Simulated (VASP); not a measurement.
# GaNi2O5 (F-43m) in VASP: single point with PBE

Aim: the single point of GaNi2O5 with PBE.

All numbers are computed with VASP 6.6.1; they aren't measurements. Logs are shortened: lines on timing, memory, paths and dates and some standing lists are left out, and cuts for length are marked.

## Step 1: The cell of the first run

The structure is cubic, space group F-43m (No. 216). The conventional cell has a = 8.173 Å, b = 8.173 Å, c = 8.173 Å, α = 90.00°, β = 90.00°, γ = 90.00°. Within 2.4 Å of Ga (site symmetry -43m) lie 4 O at 1.81 Å. Ni (site symmetry -43m) has 16 O at 3.40 to 3.54 Å and 4 Ga at 3.54 Å and 6 Ni at 4.09 Å within 4.5 Å. Within 2.3 Å of Ni (site symmetry -43m) lie 4 O at 1.73 Å. Within 2.3 Å of O (site symmetry 3m) lie 1 Ni at 1.73 Å and 1 Ga at 1.81 Å. Within 4.4 Å of O (site symmetry -43m) lie 12 O at 3.38 Å and 8 Ni at 3.54 Å and 6 Ga at 4.09 Å.

The cell was generated, and may not be a known phase.

## Step 2: Single point, PBE, collinear spin, ferromagnetic start

File INCAR:

```
SYSTEM = GaNi2O5
PREC = Accurate
ENCUT = 600
EDIFF = 1E-6
ISMEAR = 0
SIGMA = 0.2
LREAL = .False.
LASPH = .True.
NELM = 200
ALGO = Normal
ISIF = 2
LWAVE = .False.
LCHARG = .False.
ISPIN = 2
MAGMOM = 0 2 2 0 0 0 0 0
LORBIT = 11
LMAXMIX = 4
GGA = PE
NBANDS = 46
GGA_COMPAT = .False.
```

File KPOINTS:

```
regular mesh
0
Gamma
  4 4 4
  0 0 0
```

File POSCAR:

```
GaNi2O5
1.0
    0.0000000000      4.0862703778      4.0862703778
    4.0862703778      0.0000000000      4.0862703778
    4.0862703778      4.0862703778      0.0000000000
Ga Ni O
1 2 5
Direct
    0.5000000000      0.5000000000      0.5000000000
    0.2500000000      0.2500000000      0.2500000000
    0.7500000000      0.7500000000      0.7500000000
    0.6279520278      0.6279520278      0.6279520278
    0.6279520278      0.6279520278      0.1161439167
    0.6279520278      0.1161439167      0.6279520278
    0.1161439167      0.6279520278      0.6279520278
    0.0000000000      0.0000000000      0.0000000000
```

Potentials or basis: VASP PAW PBE potentials, release 64 (Ga_d, Ni, O).

On the command line:

```console
> cat potpaw_PBE.64/Ga_d/POTCAR potpaw_PBE.64/Ni/POTCAR potpaw_PBE.64/O/POTCAR > POTCAR
> mpirun -np 1 vasp_std > vasp.out
```

OUTCAR:

```text
SYSTEM = GaNi2O5
   PREC = Accurate
   ENCUT = 600
   EDIFF = 1E-6
   ISMEAR = 0
   LREAL = .False.
   LASPH = .True.
   NELM = 200
   ISIF = 2
   ISPIN = 2
   LORBIT = 11
   GGA = PE

 ion  position               nearest neighbor table
   1  0.500  0.500  0.500-   5 1.81   6 1.81   7 1.81   4 1.81
   2  0.250  0.250  0.250-
   3  0.750  0.750  0.750-   4 1.73   5 1.73   6 1.73   7 1.73
   4  0.628  0.628  0.628-   3 1.73   1 1.81
   5  0.628  0.628  0.116-   3 1.73   1 1.81
   6  0.628  0.116  0.628-   3 1.73   1 1.81
   7  0.116  0.628  0.628-   3 1.73   1 1.81
   8  0.000  0.000  0.000-

  LATTYP: Found a face centered cubic cell.
 ALAT       =     8.1725407556

  Lattice vectors:

 A1 = (   0.0000000000,   4.0862703778,   4.0862703778)
 A2 = (   4.0862703778,   0.0000000000,   4.0862703778)
 A3 = (   4.0862703778,   4.0862703778,   0.0000000000)

Analysis of symmetry for initial positions (statically):
=====================================================================
 Subroutine PRICEL returns:
 Original cell was already a primitive cell.

 Routine SETGRP: Setting up the symmetry group for a
 face centered cubic supercell.

 Subroutine GETGRP returns: Found 24 space group operations
 (whereof 24 operations were pure point group operations)
 out of a pool of 48 trial point group operations.

The static configuration has the point symmetry T_d .

Analysis of symmetry for dynamics (positions and initial velocities):
=====================================================================
 Subroutine PRICEL returns:
 Original cell was already a primitive cell.

 Routine SETGRP: Setting up the symmetry group for a
 face centered cubic supercell.

 Subroutine GETGRP returns: Found 24 space group operations
 (whereof 24 operations were pure point group operations)
 out of a pool of 48 trial point group operations.

The dynamic configuration has the point symmetry T_d .

Analysis of structural, dynamic, and magnetic symmetry:
=====================================================================
 Subroutine PRICEL returns:
 Original cell was already a primitive cell.

 Routine SETGRP: Setting up the symmetry group for a
 face centered cubic supercell.

 Subroutine GETGRP returns: Found 24 space group operations
 (whereof 24 operations were pure point group operations)
 out of a pool of 48 trial point group operations.

The overall configuration has the point symmetry T_d .

 Subroutine INISYM returns: Found 24 space group operations
 (whereof 24 operations are pure point group operations),
 and found     1 'primitive' translations

----------------------------------------------------------------------------------------

                                     Primitive cell

  volume of cell :     136.4619

  direct lattice vectors                    reciprocal lattice vectors
     0.000000000  4.086270378  4.086270378    -0.122360968  0.122360968  0.122360968
     4.086270378  0.000000000  4.086270378     0.122360968 -0.122360968  0.122360968
     4.086270378  4.086270378  0.000000000     0.122360968  0.122360968 -0.122360968

  length of vectors
     5.778858988  5.778858988  5.778858988     0.211935414  0.211935414  0.211935414

  position of ions in fractional coordinates (direct lattice)
     0.500000000  0.500000000  0.500000000
     0.250000000  0.250000000  0.250000000
     0.750000000  0.750000000  0.750000000
     0.627952028  0.627952028  0.627952028
     0.627952028  0.627952028  0.116143917
     0.627952028  0.116143917  0.627952028
     0.116143917  0.627952028  0.627952028
     0.000000000  0.000000000  0.000000000

  ion indices of the primitive-cell ions
   primitive index   ion index
                 1           1
                 2           2
                 3           3
                 4           4
                 5           5
                 6           6
                 7           7
                 8           8

----------------------------------------------------------------------------------------

[... 36 lines left out ...]
   total plane-waves  NPLWV = 110592
   dimension x,y,z NGX =    48 NGY =   48 NGZ =   48
   dimension x,y,z NGXF=    96 NGYF=   96 NGZF=   96
   ions per type =               1   2   5
   NGX,Y,Z   is equivalent  to a cutoff of  13.81, 13.81, 13.81 a.u.
   NGXF,Y,Z  is equivalent  to a cutoff of  27.62, 27.62, 27.62 a.u.
 SYSTEM =  GaNi2O5
   PREC   = accura    normal or accurate (medium, high low for compatibility)
   ISTART =      0    job   : 0-new  1-cont  2-samecut
   ICHARG =      2    charge: 1-file 2-atom 10-const
   ISPIN  =      2    spin polarized calculation?
   LNONCOLLINEAR =      F non collinear calculations
   LSORBIT =      F    spin-orbit coupling
   LASPH  =      T    aspherical Exc in radial PAW
   ENCUT  =  600.0 eV  44.10 Ry    6.64 a.u.  11.54 11.54 11.54*2*pi/ulx,y,z
   NELM   =    200;   NELMIN=  2; NELMDL= -5     # of ELM steps
   EDIFF  = 0.1E-05   stopping-criterion for ELM
   LREAL  =      F    real-space projection
   EDIFFG = 0.1E-04   stopping-criterion for IOM
   NSW    =      0    number of steps for IOM
   IBRION =     -1    ionic relax: 0-MD 1-quasi-New 2-CG
   NFREE  =      0    steps in history (QN), initial steepest desc. (CG)
   ISIF   =      2    stress and relaxation
   ISYM   =      2    0-nonsym 1-usesym 2-fastsym
   POTIM  = 0.5000    time-step for ionic-motion
   TEBEG  =    0.0;   TEEND  =   0.0 temperature during run
   PSTRESS=    0.0 pullay stress
   NELECT =      63.0000    total number of electrons
   NUPDOWN=      -1.0000    fix difference up-down
   EMIN   =  10.00;   EMAX   =-10.00  energy-range for DOS
   EFERMI =   0.00;   METHOD = LEGACY
   ISMEAR =     0;   SIGMA  =   0.20  broadening in eV -4-tet -1-fermi 0-gaus
   EFERMI_NEDOS =   21; number of points for ismear=-14 and -15
   IALGO  =     38    algorithm
   IMIX   =      4    mixing-type and parameters
     AMIX     =   0.40;   BMIX     =  1.00
     AMIX_MAG =   1.60;   BMIX_MAG =  1.00
  volume/ion in A,a.u.               =      17.06       115.11
  Fermi-wavevector in a.u.,A,eV,Ry     =   1.265274  2.391021 21.781816  1.600918
  Thomas-Fermi vector in A             =   2.398536
   LORBIT       =     11    0 simple, 1 ext, 2 COOP (PROOUT), +10 PAW based schemes
   GGA     = PE    functional components
   LHFCALC =     F    Hartree Fock is set to
   AEXX    =    0.0000 exact exchange contribution
   IVDW    =     0    specifies the selected vdW correction
   LEPSILON=     F    determine dielectric tensor
   LRPA    =     F    only Hartree local field effects (RPA)
 spin polarized calculation
 Gauss-broadening in eV      SIGMA  =   0.20
  energy-cutoff  :      600.00
  volume of cell :      136.46
 maximum number of plane-waves:      4584
 NGX is ok and might be reduce to    48

 number of electron      62.9999999 magnetization       5.1008598

 Free energy of the ion-electron system (eV)
  ---------------------------------------------------
  ext. energy  EPLUGINS =         0.00000000
  ---------------------------------------------------
  free energy    TOTEN  =       -35.59343439 eV

  energy without entropy =      -35.21953332  energy(sigma->0) =      -35.40648385

 E-fermi :  -0.0892     XC(G=0):  -8.6839

 val. band max:       -0.0918885074   @ k =   0.5000   0.0000   0.0000
 cond. band min:      -0.0869479370   @ k =   0.5000   0.0000   0.0000
 fundamental gap:      0.0049405704
 Fermi energy:        -0.0892037903

 spin component 1

 k-point     1 :       0.0000    0.0000    0.0000
  band No.  band energies     occupation
      1     -18.6133      1.00000
      2     -17.9253      1.00000
      3     -17.9253      1.00000
      4     -17.9253      1.00000
      5     -14.9676      1.00000
      6     -13.2114      1.00000
[... 357 lines left out ...]
     42       9.9316      0.00000
     43      10.7606      0.00000
 Fermi energy:        -0.0892037903

 spin component 2

 k-point     1 :       0.0000    0.0000    0.0000
  band No.  band energies     occupation
      1     -17.9040      1.00000
      2     -17.1925      1.00000
      3     -17.1925      1.00000
      4     -17.1925      1.00000
      5     -15.1080      1.00000
      6     -13.1688      1.00000
[... 357 lines left out ...]
     42      10.1472      0.00000
     43      11.0592      0.00000
 [bands above 43 left out]

------------------------ aborting loop because EDIFF is reached ----------------------------------------

  FORCE on cell =-STRESS in cart. coord.  units (eV):
  Direction    XX          YY          ZZ          XY          YZ          ZX
  --------------------------------------------------------------------------------------
  -------------------------------------------------------------------------------------
  Total        1.2030737      1.2030737      1.2030737      0.0000000     -0.0000000      0.0000000
  in kB       14.1250997     14.1250997     14.1250997      0.0000000     -0.0000000      0.0000000
  external PRESSURE =      14.1250997 kB  Pullay stress =       0.0000000 kB

 VOLUME and BASIS-vectors are now :
 -----------------------------------------------------------------------------
  energy-cutoff  :      600.00
  volume of cell :      136.46
      direct lattice vectors                 reciprocal lattice vectors
     0.000000000  4.086270378  4.086270378    -0.122360968  0.122360968  0.122360968
     4.086270378  0.000000000  4.086270378     0.122360968 -0.122360968  0.122360968
     4.086270378  4.086270378  0.000000000     0.122360968  0.122360968 -0.122360968

 POSITION                                       TOTAL-FORCE (eV/Angst)
 -----------------------------------------------------------------------------------
      4.08627      4.08627      4.08627         0.000000      0.000000      0.000000
      2.04314      2.04314      2.04314         0.000000      0.000000      0.000000
      6.12941      6.12941      6.12941         0.000000      0.000000      0.000000
      5.13196      5.13196      5.13196        -0.443217     -0.443217     -0.443217
      3.04058      3.04058      5.13196         0.443217      0.443217     -0.443217
      3.04058      5.13196      3.04058         0.443217     -0.443217      0.443217
      5.13196      3.04058      3.04058        -0.443217      0.443217      0.443217
      0.00000      0.00000      0.00000         0.000000      0.000000      0.000000
 -----------------------------------------------------------------------------------
    total drift:                               -0.000001     -0.000001     -0.000001

  FREE ENERGIE OF THE ION-ELECTRON SYSTEM (eV)
  ---------------------------------------------------
  free  energy   TOTEN  =       -35.5934343867 eV

  energy  without entropy=      -35.2195333173  energy(sigma->0) =      -35.40648385

 total charge

# of ion       s       p       d       tot
------------------------------------------
    1        0.718   0.892  10.313  11.922
    2        0.135   0.024   8.363   8.523
    3        0.543   0.885   8.137   9.565
    4        1.567   3.405   0.000   4.972
    5        1.567   3.405   0.000   4.972
    6        1.567   3.405   0.000   4.972
    7        1.567   3.405   0.000   4.972
    8        1.607   3.025   0.000   4.632
--------------------------------------------------
tot          9.271  18.446  26.813  54.530

 magnetization (x)

# of ion       s       p       d       tot
------------------------------------------
    1        0.028   0.046   0.039   0.113
    2       -0.006   0.001   1.182   1.177
    3       -0.005   0.048   1.877   1.920
    4        0.016   0.401   0.000   0.417
    5        0.016   0.401   0.000   0.417
    6        0.016   0.401   0.000   0.417
    7        0.016   0.401   0.000   0.417
    8       -0.001  -0.069   0.000  -0.069
--------------------------------------------------
tot          0.078   1.632   3.097   4.808
```

It took 13 min on 1 thread of Oxide Virtual Turin-like, shared host; peak memory 0.43 GiB.

What came out:

| Property | Result |
| --- | --- |
| Free energy | -35.5934 eV |
| Pressure | 1.4 GPa |
| Largest force | 0.768 eV/Å |
| Net moment | 5.10 μB per cell |
| Site moments | Ga +0.11; Ni +1.18, +1.92; O +0.42, -0.07 (each value once) μB |
| Valence electrons inside the program's atomic spheres | Ga 11.92; Ni 8.52, 9.56; O 4.97, 4.63 (each value once) |

Forces on the atoms (eV/Å):
```
Ga   0.000  0.000  0.000
Ni   0.000  0.000  0.000
Ni   0.000  0.000  0.000
O   -0.443 -0.443 -0.443
O    0.443  0.443 -0.443
O    0.443 -0.443  0.443
O   -0.443  0.443  0.443
O    0.000  0.000  0.000
```

Caveat: semilocal functionals often make such compounds metallic where correlation or magnetic order opens a gap, which also shifts bond lengths. With open d or f shells a metallic result of PBE can be an artefact of self-interaction; +U or a hybrid may open a gap.
